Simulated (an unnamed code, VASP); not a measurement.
AlAs in VASP and in the unnamed code

File INCAR:

```
ALGO     = Normal         # electronic algorithm
DIPOL    = 0.5 0.5 0.358
EDIFF    = 1E-6           # SCF threshold, eV
ENCUT    = 400            # plane-wave cutoff, eV
GGA      = PE             # functional
GGA_COMPAT= F            
IDIPOL   = 3            
ISIF     = 2              # what is computed and relaxed
ISMEAR   = 0              # smearing method
IVDW     = 12             # dispersion correction
LASPH    = T              # aspherical terms in the spheres
LCHARG   = F              # write CHGCAR
LDIPOL   = T            
LREAL    = F              # projectors in reciprocal space
LWAVE    = F              # write WAVECAR
NBANDS   = 16             # bands
NELM     = 120            # most SCF steps
NELMDL   = -8           
PREC     = Accurate       # precision mode
SIGMA    = 0.05           # smearing width, eV
```

File KPOINTS:

```
k-points
0
Gamma
  9 9 1
```

POSCAR

```
AlAs
1.0
    4.0381638309      0.0000000000      0.0000000000
   -2.0190819154      3.4971524622      0.0000000000
    0.0000000000      0.0000000000     18.4172773539
Al As
2 2
Direct
    0.3333333333      0.6666666667      0.2692384212
    0.6666666667      0.3333333333      0.4716917266
    0.6666666667      0.3333333333      0.2443357894
    1.0000000000      0.0000000000      0.4467890948
```

Input for the unnamed code:

```yaml
crystal:
  lattice:
    - [4.0381638309, 0.0, 0.0]
    - [-2.0190819154, 3.4971524622, 0.0]
    - [0.0, 0.0, 18.4172773539]
  atoms:
    - { symbol: Al, position: [0.3333333333, 0.6666666667, 0.2692384212] }
    - { symbol: As, position: [0.6666666667, 0.3333333333, 0.2443357894] }
    - { symbol: Al, position: [0.6666666667, 0.3333333333, 0.4716917266] }
    - { symbol: As, position: [1.0, 0.0, 0.4467890948] }
basis:
  ecutwfc: 420
kpoints:
  mp_grid: { grid: [9, 9, 1] }
hamiltonian:
  xc: pbe
  pseudopotentials: { kind: paw, paw: { folder: soft_1 } }
  dispersion: d3bj
scf:
  occupations: { method: gaussian, width: 0.05 }
output:
  forces: true
  eigenvalues: true
efield:
  axis: 3
  dipole_correction: true
  ramp_width: 0.04
```

Alike in both runs: task single point; functional PBE; dispersion D3(BJ); k mesh 9 × 9 × 1; occupations gaussian, width 0.05 eV; no spin polarisation.

```csv
,VASP,unnamed code
version,VASP 6.6.1,unnamed code
potentials or method,"VASP PAW PBE potentials, release 64 (Al, As), cutoff 400 eV","scalar-relativistic, plane waves, PAW"
valence electrons in the cell,16,36
```

The unnamed code gave:

```
gap on the k mesh at the Fermi level (eV) : 1.33
least direct gap on the mesh (eV)         : 1.51
rms of the force components (eV/Å)        : 0.048
```

What did VASP give for the same quantities?

gap on the k mesh at the Fermi level (eV): 1.32; least direct gap on the mesh (eV): 1.50; rms of the force components (eV/Å): 0.049.

VASP's potentials hold 16 valence electrons a cell and the unnamed code's 36, so a difference there can come from the potentials and not from the codes.

How long it took:

- unnamed code: 8.9 s of wall time on 1 thread of an Arm Neoverse V2, started by `dft run input.yaml --threads 1 --pin off --max-ram 3072MiB --backend cpu --events-out ev --progress --plain --runs-dir out`.

Each run was timed once on a host shared with other jobs, which can slow it. A time includes anything else that the run computed. The unnamed code was a development build.
